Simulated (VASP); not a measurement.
# BN in VASP: notebook

BN is run at these levels: HSE06; tasks: single point.

Program: VASP 6.6.1. These are calculated values, not measurements. Logs are shortened: lines on timing, memory, paths and dates and some standing lists are left out, and cuts for length are marked.

**1. The cell of the first run**

It takes space group I-4m2 (No. 119, tetragonal). Conventional cell: a = 2.504 Å, b = 2.504 Å, c = 3.639 Å, α = 90.00°, β = 90.00°, γ = 90.00°. Within 2.1 Å of B (site symmetry -4m2) lie 4 N at 1.55 Å. N (site symmetry -4m2) has 4 B at 1.55 Å within 2.1 Å.

**2. Single point, HSE06 (epitaxial xy strain -1.9%)**

POSCAR

```
BN
1.0
    0.0000000000      1.7707142524      1.8193282481
    1.7707142524      0.0000000000      1.8193282481
    1.7707142524      1.7707142524      0.0000000000
B N
1 1
Direct
    0.0000000000      0.0000000000      0.0000000000
    0.2500000000      0.2500000000      0.2500000000
```

INCAR.step1

```
ALGO = Normal
EDIFF = 1E-5
ENCUT = 520
GGA = PE
ISIF = 2
ISMEAR = 0
LASPH = True
LCHARG = False
LREAL = False
LWAVE = True
NBANDS = 11
NELM = 100
PREC = Accurate
SIGMA = 0.01
```

INCAR.step2

```
ALGO = Normal
EDIFF = 1E-6
ENCUT = 520
GGA = PE
HFSCREEN = 0.2079
ISIF = 2
ISMEAR = 0
ISTART = 1
LASPH = True
LCHARG = False
LHFCALC = True
LREAL = False
LWAVE = False
NBANDS = 11
NELM = 100
PREC = Accurate
PRECFOCK = Normal
SIGMA = 0.01
```

KPOINTS

```
k-points
0
Gamma
  8 8 8
```

Potentials or basis: VASP PAW PBE potentials, release 64 (B, N).

On the command line:

```bash
$ cat potpaw_PBE.64/B/POTCAR potpaw_PBE.64/N/POTCAR > POTCAR
$ cp INCAR.step1 INCAR
$ mpirun -np 1 vasp_std > vasp.out
$ cp INCAR.step2 INCAR
$ mpirun -np 1 vasp_std > vasp.out
```

OUTCAR:

```text
EDIFF = 1E-6
   ENCUT = 520
   GGA = PE
   HFSCREEN = 0.2079
   ISIF = 2
   ISMEAR = 0
   ISTART = 1
   LASPH = True
   LHFCALC = True
   LREAL = False
   NELM = 100
   PREC = Accurate
   PRECFOCK = Normal

 ion  position               nearest neighbor table
   1  0.000  0.000  0.000-   2 1.55   2 1.55   2 1.55   2 1.55
   2  0.250  0.250  0.250-   1 1.55   1 1.55   1 1.55   1 1.55

  LATTYP: Found a body centered tetragonal cell.
 ALAT       =     2.5041681108
 C/A-ratio  =     1.4530400257

  Lattice vectors:

 A1 = (  -1.7707142524,   0.0000000000,   1.8193282481)
 A2 = (   1.7707142524,   0.0000000000,   1.8193282481)
 A3 = (   0.0000000000,   1.7707142524,  -1.8193282481)

Analysis of symmetry for initial positions (statically):
=====================================================================
 Subroutine PRICEL returns:
 Original cell was already a primitive cell.

 Routine SETGRP: Setting up the symmetry group for a
 body centered tetragonal supercell.

 Subroutine GETGRP returns: Found  8 space group operations
 (whereof  8 operations were pure point group operations)
 out of a pool of 16 trial point group operations.

The static configuration has the point symmetry D_2d.

Analysis of symmetry for dynamics (positions and initial velocities):
=====================================================================
 Subroutine PRICEL returns:
 Original cell was already a primitive cell.

 Routine SETGRP: Setting up the symmetry group for a
 body centered tetragonal supercell.

 Subroutine GETGRP returns: Found  8 space group operations
 (whereof  8 operations were pure point group operations)
 out of a pool of 16 trial point group operations.

The dynamic configuration has the point symmetry D_2d.

 Subroutine INISYM returns: Found  8 space group operations
 (whereof  8 operations are pure point group operations),
 and found     1 'primitive' translations

----------------------------------------------------------------------------------------

                                     Primitive cell

  volume of cell :      11.4087

  direct lattice vectors                    reciprocal lattice vectors
     0.000000000  1.770714252  1.819328248    -0.282371929  0.282371929  0.274826712
     1.770714252  0.000000000  1.819328248     0.282371929 -0.282371929  0.274826712
     1.770714252  1.770714252  0.000000000     0.282371929  0.282371929 -0.274826712

  length of vectors
     2.538776130  2.538776130  2.504168111     0.484765443  0.484765443  0.484765443

  position of ions in fractional coordinates (direct lattice)
     0.000000000  0.000000000  0.000000000
     0.250000000  0.250000000  0.250000000

  ion indices of the primitive-cell ions
   primitive index   ion index
                 1           1
                 2           2

----------------------------------------------------------------------------------------

 KPOINTS: k-points

Automatic generation of k-mesh.
 Grid dimensions read from file:
 generate k-points for:    8    8    8

 Generating k-lattice:

  Cartesian coordinates                     Fractional coordinates (reciprocal lattice)
    -0.035296491  0.035296491  0.034353339     0.125000000  0.000000000  0.000000000
     0.035296491 -0.035296491  0.034353339     0.000000000  0.125000000  0.000000000
     0.035296491  0.035296491 -0.034353339     0.000000000  0.000000000  0.125000000

  Length of vectors
     0.060595680  0.060595680  0.060595680

  Shift w.r.t. Gamma in fractional coordinates (k-lattice)
     0.000000000  0.000000000  0.000000000

 Subroutine IBZKPT returns following result:
 ===========================================

 Found     59 irreducible k-points:

 Following reciprocal coordinates:
            Coordinates               Weight
  0.000000  0.000000  0.000000      1.000000
  0.125000 -0.000000  0.000000      8.000000
  0.250000 -0.000000  0.000000      8.000000
  0.375000 -0.000000  0.000000      8.000000
  0.500000 -0.000000  0.000000      4.000000
  0.125000  0.125000  0.000000      2.000000
[... 16 lines left out ...]
  0.250000 -0.000000  0.125000     16.000000
  0.375000  0.000000  0.125000     16.000000
 [... further k-points ...]
   k-points           NKPTS =     59   k-points in BZ     NKDIM =    512   number of bands    NBANDS=     11
   number of dos      NEDOS =    301   number of ions     NIONS =      2
   total plane-waves  NPLWV =   8000
   dimension x,y,z NGX =    20 NGY =   20 NGZ =   20
   dimension x,y,z NGXF=    40 NGYF=   40 NGZF=   40
   ions per type =               1   1
   NGX,Y,Z   is equivalent  to a cutoff of  13.10, 13.10, 13.28 a.u.
   NGXF,Y,Z  is equivalent  to a cutoff of  26.19, 26.19, 26.56 a.u.
 SYSTEM =  unknown system
   PREC   = accura    normal or accurate (medium, high low for compatibility)
   ISTART =      1    job   : 0-new  1-cont  2-samecut
   ICHARG =      0    charge: 1-file 2-atom 10-const
   ISPIN  =      1    spin polarized calculation?
   LNONCOLLINEAR =      F non collinear calculations
   LSORBIT =      F    spin-orbit coupling
   LASPH  =      T    aspherical Exc in radial PAW
   ENCUT  =  520.0 eV  38.22 Ry    6.18 a.u.   4.72  4.72  4.66*2*pi/ulx,y,z
   NELM   =    100;   NELMIN=  2; NELMDL=  0     # of ELM steps
   EDIFF  = 0.1E-05   stopping-criterion for ELM
   LREAL  =      F    real-space projection
   EDIFFG = 0.1E-04   stopping-criterion for IOM
   NSW    =      0    number of steps for IOM
   IBRION =     -1    ionic relax: 0-MD 1-quasi-New 2-CG
   NFREE  =      0    steps in history (QN), initial steepest desc. (CG)
   ISIF   =      2    stress and relaxation
   ISYM   =      3    0-nonsym 1-usesym 2-fastsym
   POTIM  = 0.5000    time-step for ionic-motion
   TEBEG  =    0.0;   TEEND  =   0.0 temperature during run
   PSTRESS=    0.0 pullay stress
   NELECT =       8.0000    total number of electrons
   NUPDOWN=      -1.0000    fix difference up-down
   EMIN   =  10.00;   EMAX   =-10.00  energy-range for DOS
   EFERMI =   0.00;   METHOD = LEGACY
   ISMEAR =     0;   SIGMA  =   0.01  broadening in eV -4-tet -1-fermi 0-gaus
   EFERMI_NEDOS =   21; number of points for ismear=-14 and -15
   IALGO  =     38    algorithm
   IMIX   =      1    mixing-type and parameters
     AMIX     =   0.40;   BMIX     =  1.00
     AMIX_MAG =   1.60;   BMIX_MAG =  1.00
  volume/ion in A,a.u.               =       5.70        38.50
  Fermi-wavevector in a.u.,A,eV,Ry     =   1.454428  2.748470 28.781221  2.115360
  Thomas-Fermi vector in A             =   2.571580
   LORBIT       =      0    0 simple, 1 ext, 2 COOP (PROOUT), +10 PAW based schemes
   GGA     = PE    functional components
   LHFCALC =     T    Hartree Fock is set to
   PRECFOCK=normal    Normal, Fast or Accurate (Low or Medium for compatibility)
   ENCUT4O =  -1.0   cutoff for four orbital integrals eV
   NKREDX  =     1    reduce k-point grid by
   NKREDY  =     1    reduce k-point grid by
   NKREDZ  =     1    reduce k-point grid by
   AEXX    =    0.2500 exact exchange contribution
   HFSCREEN=    0.2079 screening length (either q_TF or 0.3 A-1)
   HFSCREENC=   0.2079 screening length for correlation (either q_TF or 0.3 A-1)
   ENCUTFOCK=  -1.0 apply spherical cutoff to Coloumb kernel
   IVDW    =     0    specifies the selected vdW correction
   LEPSILON=     F    determine dielectric tensor
   LRPA    =     F    only Hartree local field effects (RPA)
 non-spin polarized calculation
 Gauss-broadening in eV      SIGMA  =   0.01
  energy-cutoff  :      520.00
  volume of cell :       11.41
 maximum number of plane-waves:       323
  NGX = 16; NGY = 16; NGZ = 14

 number of electron       7.9999998 magnetization

 Free energy of the ion-electron system (eV)
  ---------------------------------------------------
  ext. energy  EPLUGINS =         0.00000000
  ---------------------------------------------------
  free energy    TOTEN  =       -20.31013357 eV

  energy without entropy =      -20.31013357  energy(sigma->0) =      -20.31013357

 E-fermi :   7.2090     XC(G=0): -10.6211

 val. band max:        7.0681557486   @ k =   0.0000   0.0000   0.0000
 cond. band min:      12.6276982560   @ k =   0.5000   0.0000   0.5000
 fundamental gap:      5.5595425074
 Fermi energy:         7.2090304389

 k-point     1 :       0.0000    0.0000    0.0000
  band No.  band energies     occupation
      1     -15.5517      2.00000
      2       6.7760      2.00000
      3       7.0682      2.00000
      4       7.0682      2.00000
      5      17.6433      0.00000
      6      17.6433      0.00000
      7      17.8405      0.00000
      8      19.6945      0.00000
      9      34.3889      0.00000
     10      36.3335      0.00000
     11      36.8034      0.00000

 k-point     2 :       0.1250   -0.0000    0.0000
  band No.  band energies     occupation
      1     -15.1318      2.00000
      2       4.8940      2.00000
      3       6.4362      2.00000
      4       6.6722      2.00000
      5      18.0362      0.00000
      6      18.2926      0.00000
      7      18.4995      0.00000
      8      20.9504      0.00000
      9      33.1650      0.00000
     10      33.8825      0.00000
     11      34.3185      0.00000

 k-point     3 :       0.2500   -0.0000    0.0000
  band No.  band energies     occupation
      1     -13.9108      2.00000
      2       0.8674      2.00000
      3       5.5438      2.00000
      4       5.8865      2.00000
      5      18.5483      0.00000
      6      19.4078      0.00000
      7      19.4826      0.00000
      8      23.1106      0.00000
      9      32.3155      0.00000
     10      33.0191      0.00000
     11      33.0582      0.00000

 k-point     4 :       0.3750   -0.0000    0.0000
  band No.  band energies     occupation
      1     -12.1003      2.00000
      2      -3.0120      2.00000
      3       4.8293      2.00000
      4       5.2573      2.00000
      5      18.8284      0.00000
      6      19.8538      0.00000
      7      19.8686      0.00000
      8      24.3685      0.00000
      9      32.7091      0.00000
     10      34.5851      0.00000
     11      34.6866      0.00000

 k-point     5 :       0.5000   -0.0000    0.0000
  band No.  band energies     occupation
      1     -10.8486      2.00000
      2      -4.9983      2.00000
      3       4.5683      2.00000
      4       5.0287      2.00000
      5      18.8659      0.00000
      6      19.8623      0.00000
      7      19.9306      0.00000
      8      24.7177      0.00000
      9      33.0474      0.00000
     10      36.5698      0.00000
     11      36.8001      0.00000
[... 211 lines left out ...]
 k-point    21 :       0.5000    0.5000    0.0000
  band No.  band energies     occupation
      1      -9.5443      2.00000
      2      -3.3180      2.00000
      3       1.7439      2.00000
      4       1.7439      2.00000
      5      13.1299      0.00000
      6      18.3519      0.00000
      7      27.9409      0.00000
      8      27.9409      0.00000
      9      30.4625      0.00000
     10      37.3429      0.00000
     11      43.7225      0.00000

 k-point    22 :       0.1250    0.0000    0.1250
  band No.  band energies     occupation
      1     -14.9819      2.00000
      2       5.5633      2.00000
      3       5.6938      2.00000
      4       5.7868      2.00000
      5      16.8798      0.00000
      6      19.1812      0.00000
      7      19.6913      0.00000
      8      20.9291      0.00000
      9      30.2175      0.00000
     10      35.8025      0.00000
     11      37.3671      0.00000

 k-point    23 :       0.2500   -0.0000    0.1250
  band No.  band energies     occupation
      1     -14.0180      2.00000
      2       2.2621      2.00000
      3       4.6607      2.00000
      4       5.4530      2.00000
      5      17.0364      0.00000
      6      20.2958      0.00000
      7      20.9846      0.00000
      8      22.0645      0.00000
      9      28.9033      0.00000
     10      35.7208      0.00000
     11      36.2434      0.00000

 k-point    24 :       0.3750    0.0000    0.1250
  band No.  band energies     occupation
      1     -12.3741      2.00000
      2      -1.6108      2.00000
      3       4.0233      2.00000
      4       4.5875      2.00000
      5      17.7237      0.00000
      6      20.7085      0.00000
      7      21.5147      0.00000
      8      23.2355      0.00000
      9      30.1424      0.00000
     10      35.5352      0.00000
     11      36.9210      0.00000

 [... further k-points ...]

------------------------ aborting loop because EDIFF is reached ----------------------------------------

  FORCE on cell =-STRESS in cart. coord.  units (eV):
  Direction    XX          YY          ZZ          XY          YZ          ZX
  --------------------------------------------------------------------------------------
  -------------------------------------------------------------------------------------
  Total        1.0519031      1.0519031     -0.2827612      0.0000000      0.0000000      0.0000000
  in kB      147.7230578    147.7230578    -39.7093081      0.0000000      0.0000000      0.0000000
  external PRESSURE =      85.2456025 kB  Pullay stress =       0.0000000 kB

 VOLUME and BASIS-vectors are now :
 -----------------------------------------------------------------------------
  energy-cutoff  :      520.00
  volume of cell :       11.41
      direct lattice vectors                 reciprocal lattice vectors
     0.000000000  1.770714252  1.819328248    -0.282371929  0.282371929  0.274826712
     1.770714252  0.000000000  1.819328248     0.282371929 -0.282371929  0.274826712
     1.770714252  1.770714252  0.000000000     0.282371929  0.282371929 -0.274826712

 POSITION                                       TOTAL-FORCE (eV/Angst)
 -----------------------------------------------------------------------------------
      0.00000      0.00000      0.00000        -0.000000     -0.000000     -0.000000
      0.88536      0.88536      0.90966         0.000000      0.000000      0.000000
 -----------------------------------------------------------------------------------
    total drift:                               -0.000001     -0.000001      0.000001

  FREE ENERGIE OF THE ION-ELECTRON SYSTEM (eV)
  ---------------------------------------------------
  free  energy   TOTEN  =       -20.3101335662 eV

  energy  without entropy=      -20.3101335662  energy(sigma->0) =      -20.31013357
```

It took 12 min on 1 thread of Intel Xeon 6975P-C (Granite Rapids), shared host; peak memory 0.23 GiB.

What came out:

```yaml
Free_energy: -20.3101 eV
Pressure: 8.5 GPa
Band_gap_on_the_k_mesh: 5.56 eV (least direct gap 10.58 eV)
```

Levels at points of the mesh, in eV from the valence-band top:
```csv
k point,band 2,band 3,band 4,band 5,band 6,band 7
"(0.00, 0.00, 0.00)",-0.29,0.00,0.00,10.58,10.58,10.77
"(0.50, 0.00, 0.00)",-12.07,-2.50,-2.04,11.80,12.79,12.86
"(0.50, 0.50, 0.00)",-10.39,-5.32,-5.32,6.06,11.28,20.87
"(0.50, 0.00, 0.50)",-9.96,-5.73,-5.71,5.56,10.62,20.68
```

Caveat: the cell differs from its parent crystal (epitaxial xy strain -1.9%); the stress differs along the axes, from -4 to 15 GPa; the PAW data sets were made with another functional, which shifts forces and pressure a little. A k mesh can miss the band edges.

**3. Single point, HSE06 (uniaxial z strain -2.2%)**

POSCAR

```
BN
1.0
    0.0000000000      1.8048254535      1.7649388110
    1.8048254535      0.0000000000      1.7649388110
    1.8048254535      1.8048254535      0.0000000000
B N
1 1
Direct
    0.0000000000      0.0000000000      0.0000000000
    0.2500000000      0.2500000000      0.2500000000
```

INCAR.step1

```
ALGO = Normal ; EDIFF = 1E-5
ENCUT = 520 ; GGA = PE
ISIF = 2 ; ISMEAR = 0
LASPH = T ; LCHARG = F
LREAL = F ; LWAVE = T
NBANDS = 11 ; NELM = 60
PREC = Accurate ; SIGMA = 0.01
```

INCAR.step2

```
ALGO = Normal ; EDIFF = 1E-7
ENCUT = 520 ; GGA = PE
HFSCREEN = 0.2079 ; ISIF = 2
ISMEAR = 0 ; ISTART = 1
LASPH = T ; LCHARG = F
LHFCALC = T ; LREAL = F
LWAVE = F ; NBANDS = 11
NELM = 60 ; PREC = Accurate
PRECFOCK = Normal ; SIGMA = 0.01
```

KPOINTS is that of step 2.

Potentials or basis: VASP PAW PBE potentials, release 64 (B, N).

On the command line:

```bash
$ cat potpaw_PBE.64/B/POTCAR potpaw_PBE.64/N/POTCAR > POTCAR
$ cp INCAR.step1 INCAR
$ mpirun -np 1 vasp_std > vasp.out
$ cp INCAR.step2 INCAR
$ mpirun -np 1 vasp_std > vasp.out
```

It took 12 min on 1 thread of Intel Xeon 6975P-C (Granite Rapids), shared host; peak memory 0.23 GiB.

Results (log left out):

| Quantity | Value |
| --- | --- |
| Free energy | -20.3183 eV |
| Pressure | 5.2 GPa |
| Band gap on the k mesh | 5.39 eV (least direct gap 10.44 eV) |

Stress tensor (GPa, compression positive):
```
 0.41  0.00  0.00
 0.00  0.41  0.00
 0.00  0.00 14.73
```

Levels at points of the mesh, in eV from the valence-band top:
| k point | band 1 | band 2 | band 3 | band 4 | band 5 | band 6 | band 7 | band 8 |
| --- | --- | --- | --- | --- | --- | --- | --- | --- |
| (0.00, 0.00, 0.00) | -22.57 | -0.22 | -0.22 | 0.00 | 10.44 | 10.60 | 10.60 | 12.44 |
| (0.50, 0.00, 0.00) | -17.91 | -12.04 | -2.49 | -2.12 | 11.85 | 12.37 | 12.89 | 17.52 |
| (0.50, 0.50, 0.00) | -16.20 | -9.87 | -5.81 | -5.81 | 5.39 | 10.38 | 20.78 | 20.78 |
| (0.50, 0.00, 0.50) | -16.48 | -10.22 | -5.50 | -5.48 | 5.80 | 10.93 | 20.52 | 20.89 |

Caveat: the cell differs from its parent crystal (uniaxial z strain -2.2%); the stress differs along the axes, from 0 to 15 GPa; the PAW data sets were made with another functional, which shifts forces and pressure a little. A k mesh can miss the band edges.

[end of part 1 of 2]
